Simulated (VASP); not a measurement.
## Al72AgO108 (a cell with a defect): single point with PBE

The system is Al72AgO108 (a cell with a defect).

```xyz
181
Lattice="-7.2118 12.4912 0.0000 -14.4237 0.0000 0.0000 -4.8079 2.7758 8.7484" Properties=species:S:1:pos:R:3 pbc="T T T"
Al   -4.8015    2.7798    4.1229
Al   -2.3950    1.3957    2.4339
Al   -7.2104    4.1409    1.9604
Al   -4.8065    2.7729    0.2561
Al   -7.2065    4.1869    8.5029
Al   -4.7989    2.7840    6.8065
Al   -9.6243    5.5409    6.3332
Al   -7.2114    4.1694    4.6322
Al   -9.6153    2.7771    4.1264
Al   -7.2018    1.3952    2.4166
Al  -12.0181    4.1603    1.9477
Al   -9.6218    2.7256    0.2496
Al  -12.0194    4.1648    8.4934
Al   -9.6264    2.7856    6.8021
Al  -14.4365    5.5370    6.3088
Al  -12.0224    4.1670    4.6276
Al  -14.4217    2.7790    4.1245
Al  -12.0213    1.3930    2.4327
Al  -16.8233    4.1602    1.9436
Al  -14.4186    2.7735    0.2518
Al  -16.8332    4.1617    8.4971
Al  -14.4213    2.7708    6.8034
Al  -19.2375    5.5417    6.3183
Al  -16.8269    4.1578    4.6209
Al   -7.2020    6.9310    4.1584
Al   -4.8024    5.5394    2.4473
Al   -9.5855    8.3589    2.2645
Al   -7.1198    6.8754    0.3165
Al   -9.5831    8.3049    8.5147
Al   -7.2085    6.9321    6.8269
Al  -12.0064    9.7498    6.3158
Al   -9.6151    8.3332    4.7864
Al  -12.0388    6.9400    4.1524
Al   -9.5977    5.5334    2.4797
Al  -14.4391    8.3197    1.9272
Al  -12.0981    6.8818    0.2314
Al  -14.4632    8.1807    8.4727
Al  -12.0288    6.9457    6.8324
Al  -16.8554    9.6841    6.2745
Al  -14.4397    8.3207    4.6073
Al  -16.8334    6.9294    4.1135
Al  -14.4262    5.5448    2.4353
Al  -19.2297    8.3256    1.9433
Al  -16.8328    6.9433    0.2543
Al  -19.2730    8.3065    8.5016
Al  -16.8597    6.9199    6.7894
Al  -21.6149    9.7183    6.3309
Al  -19.2373    8.3189    4.6203
Al   -9.6039   11.1279    4.1481
Al   -7.1875    9.7473    2.4556
Al  -12.0103   12.4973    1.9144
Al   -9.6110   11.1599    0.2487
Al  -11.9540   12.5439    8.4889
Al   -9.6013   11.1108    6.8255
Al  -14.4362   13.9479    6.2942
Al  -11.9949   12.5115    4.5890
Al  -14.4327   11.1047    3.9491
Al  -12.0402    9.7106    2.4344
Al  -16.8335   12.4912    1.9222
Al  -14.4436   11.1168    0.2326
Al  -16.8773   12.5148    8.4915
Al  -14.4123   11.2187    6.4537
Al  -19.2326   13.8824    6.3055
Al  -16.8465   12.5099    4.5919
Al  -19.2309   11.1062    4.1246
Al  -16.8527    9.7106    2.4149
Al  -21.6287   12.5054    1.9463
Al  -19.2035   11.1167    0.2452
Al  -21.6297   12.4895    8.4935
Al  -19.2322   11.1041    6.8045
Al  -24.0297   13.8859    6.3117
Al  -21.6266   12.4988    4.6255
O    -3.8685    1.3878    1.0873
O    -3.1350    2.8856    3.2828
O    -6.4760    2.6587    1.0921
O    -4.0591    4.2664    1.0964
O    -5.5280    1.2820    3.2569
O    -5.7344    4.1564    3.2877
O    -6.2727    2.7934    5.4653
O    -5.5437    4.2724    7.6563
O    -8.8840    4.0505    5.4765
O    -6.4764    5.6651    5.4824
O    -7.9491    2.6898    7.6512
O    -8.1511    5.5543    7.6644
O    -8.6785    1.3767    1.0839
O    -7.9473    2.8791    3.2766
O   -11.2841    2.6636    1.0954
O    -8.8864    4.2496    1.0889
O   -10.3539    1.2791    3.2731
O   -10.5488    4.1657    3.2872
O   -11.0913    2.7812    5.4656
O   -10.3566    4.2789    7.6559
O   -13.6875    4.0552    5.4651
O   -11.2944    5.6729    5.4823
O   -12.7570    2.6667    7.6492
O   -12.9597    5.5558    7.6588
O   -13.4868    1.3901    1.0947
O   -12.7528    2.8940    3.2818
O   -16.0860    2.6674    1.0959
O   -13.6848    4.2756    1.1019
O   -15.1532    1.2803    3.2803
O   -15.3548    4.1632    3.2805
O   -15.8903    2.7752    5.4653
O   -15.1613    4.2541    7.6565
O   -18.4926    4.0480    5.4685
O   -16.0987    5.6547    5.4609
O   -17.5604    2.6611    7.6528
O   -17.7687    5.5407    7.6534
O    -6.2447    5.5039    1.1163
O    -5.5589    7.0498    3.2756
O    -8.6798    6.7653    1.3790
O    -6.4857    8.4532    1.0849
O    -7.9388    5.4048    3.3402
O    -8.1199    8.3832    3.3917
O    -8.6806    6.9335    5.5109
O    -7.9386    8.4375    7.6638
O   -11.3018    8.2256    5.5204
O    -8.8759    9.8435    5.5178
O   -10.3586    6.8282    7.6669
O   -10.5388    9.7045    7.6813
O   -11.0590    5.5639    1.0917
O   -10.3441    7.0487    3.3621
O   -13.7175    6.8153    1.0933
O   -11.4012    8.4122    1.1818
O   -12.7505    5.4480    3.2808
O   -12.9693    8.3314    3.3019
O   -13.5037    6.9563    5.4899
O   -12.7811    8.4828    7.7023
O   -16.1191    8.1937    5.4214
O   -13.6777    9.8587    5.4116
O   -15.1925    6.7556    7.6409
O   -15.4607    9.4759    7.5185
O   -15.9043    5.5473    1.0923
O   -15.1633    7.0460    3.2729
O   -18.4999    6.8227    1.0988
O   -16.0999    8.4397    1.0883
O   -17.5642    5.4314    3.2784
O   -17.7713    8.3209    3.2717
O   -18.3129    6.9251    5.4588
O   -17.6314    8.4017    7.6473
O   -20.8900    8.2103    5.4872
O   -18.5035    9.8274    5.4573
O   -19.9787    6.8083    7.6660
O   -20.1654    9.7195    7.6571
O    -8.6779    9.8091    1.1949
O    -7.9377   11.2302    3.3034
O   -11.2786   10.9768    1.0747
O    -8.8712   12.6265    1.0972
O   -10.3810    9.6132    3.3504
O   -10.5400   12.4912    3.2675
O   -11.0637   11.1159    5.4413
O   -10.3132   12.6206    7.6565
O   -13.7048   12.4627    5.3527
O   -11.2822   13.9929    5.4686
O   -12.6180   11.1307    7.4591
O   -12.9613   13.8900    7.6611
O   -13.5185    9.7283    1.0853
O   -12.7484   11.2234    3.2408
O   -16.0998   10.9909    1.0833
O   -13.6837   12.6040    1.0824
O   -15.1750    9.5915    3.2446
O   -15.3682   12.4991    3.2338
O   -15.9133   11.0948    5.3958
O   -15.2234   12.6760    7.5507
O   -18.4894   12.3787    5.4664
O   -16.0995   14.0072    5.4424
O   -17.5487   10.9757    7.6494
O   -17.7738   13.8920    7.6448
O   -18.3019    9.7140    1.0924
O   -17.5705   11.2185    3.2671
O   -20.8783   11.0040    1.0933
O   -18.4934   12.6127    1.0903
O   -19.9616    9.6027    3.2807
O   -20.1587   12.4951    3.2814
O   -20.6972   11.1050    5.4700
O   -19.9648   12.6037    7.6478
O   -23.2914   12.3877    5.4719
O   -20.8943   13.9973    5.4651
O   -22.3659   10.9909    7.6646
O   -22.5552   13.8819    7.6552
Ag   -9.5648    8.0733   -0.0462
```

| Item | Value |
| --- | --- |
| Program | VASP 6.6.1 |
| Task | single point |
| Functional | PBE |
| Potentials or basis | VASP PAW PBE potentials, release 64 (Al, O, Ag) |
| Cutoff | 520 eV |
| k mesh | 1 × 1 × 1 |
| Occupations | fermi-dirac, width 0.01 eV |
| Spin | no spin polarisation |

```yaml
Largest_force: 0.021 eV/Å
```

Levels at points of the mesh, in eV from the Fermi level:
```
           k point  band 434  band 435  band 436  band 437  band 438  band 439  band 440  band 441
(0.00, 0.00, 0.00)     -1.80     -1.78     -0.41     -0.30      3.71      4.81      5.32      5.78
```

It took 4.5 min on 1 × NVIDIA H100 80GB with 1 thread of AMD EPYC 7R13 Processor (Zen 3) (shared host), peak memory 2.2 GiB.

Caveat: the k points lie up to 0.72 Å⁻¹ apart; the cell carries a net charge on a neutralising background, which shifts energy and pressure; the cell is charged against a uniform background, so pressure and absolute levels hang on convention.
